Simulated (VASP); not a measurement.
Here is a VASP 6.6.1 calculation.

The input POSCAR:

```
FePt
1.0
    2.8940846265      0.0000000000      0.0000000000
    0.0000000000      2.8940846265      0.0000000000
    0.0000000000      0.0000000000      3.7858078612
Pt Fe
1 1
Direct
    0.5000000000      0.5000000000      0.5000000000
    0.0000000000      0.0000000000      0.0000000000
```

File INCAR.step1:

```
ALGO     = Normal         # electronic algorithm
EDIFF    = 1E-5           # SCF threshold, eV
ENCUT    = 520            # plane-wave cutoff, eV
GGA      = PE             # functional
ISIF     = 2              # what is computed and relaxed
ISMEAR   = -1             # smearing method
ISPIN    = 2              # spin polarisation
LASPH    = T              # aspherical terms in the spheres
LCHARG   = F              # write CHGCAR
LMAXMIX  = 4              # l up to which the mixer works
LORBIT   = 11             # projections on sites
LREAL    = F              # projectors in reciprocal space
LWAVE    = T              # write WAVECAR
MAGMOM   = 0 3            # initial moments
NBANDS   = 20             # bands
NELM     = 150            # most SCF steps
PREC     = Accurate       # precision mode
SIGMA    = 0.05           # smearing width, eV
```

INCAR.step2

```
AEXX     = 1.0            # exact-exchange fraction
AGGAC    = 0.0          
ALDAC    = 0.0          
ALGO     = Normal         # electronic algorithm
EDIFF    = 1E-6           # SCF threshold, eV
ENCUT    = 520            # plane-wave cutoff, eV
GGA      = PE             # functional
ISIF     = 2              # what is computed and relaxed
ISMEAR   = -1             # smearing method
ISPIN    = 2              # spin polarisation
ISTART   = 1            
LASPH    = T              # aspherical terms in the spheres
LCHARG   = F              # write CHGCAR
LHFCALC  = T              # exact exchange
LMAXMIX  = 4              # l up to which the mixer works
LORBIT   = 11             # projections on sites
LREAL    = F              # projectors in reciprocal space
LWAVE    = F              # write WAVECAR
MAGMOM   = 0 3            # initial moments
NBANDS   = 20             # bands
NELM     = 150            # most SCF steps
PREC     = Accurate       # precision mode
PRECFOCK = Normal       
SIGMA    = 0.05           # smearing width, eV
```

File KPOINTS:

```
k-points
0
Gamma
  5 5 4
```

Potentials or basis: VASP PAW PBE potentials, release 64 (Pt, Fe).

Launch:

```sh
$ cat potpaw_PBE.64/Pt/POTCAR potpaw_PBE.64/Fe/POTCAR > POTCAR
$ cp INCAR.step1 INCAR
$ mpirun -np 1 vasp_std > vasp.out
$ cp INCAR.step2 INCAR
$ mpirun -np 1 vasp_std > vasp.out
```

Question: Predict the site moments.

Answer: Pt +0.23; Fe +4.18 μB.

Question: What does it give for the pressure?

Answer: -2.2 GPa.

Stress tensor (GPa, compression positive):
```
-0.87  0.00  0.00
 0.00 -0.87  0.00
 0.00  0.00 -4.73
```

Caveat: the k points lie up to 0.43 Å⁻¹ apart; the PAW data sets were made with another functional, which shifts forces and pressure a little.

Timing: the HF single point behind this (2 atoms in its input) needed 2.1 h of wall time on one MPI rank of Intel Xeon Platinum 8259CL (Skylake/Cascade Lake). The host was shared, so the time is rough.
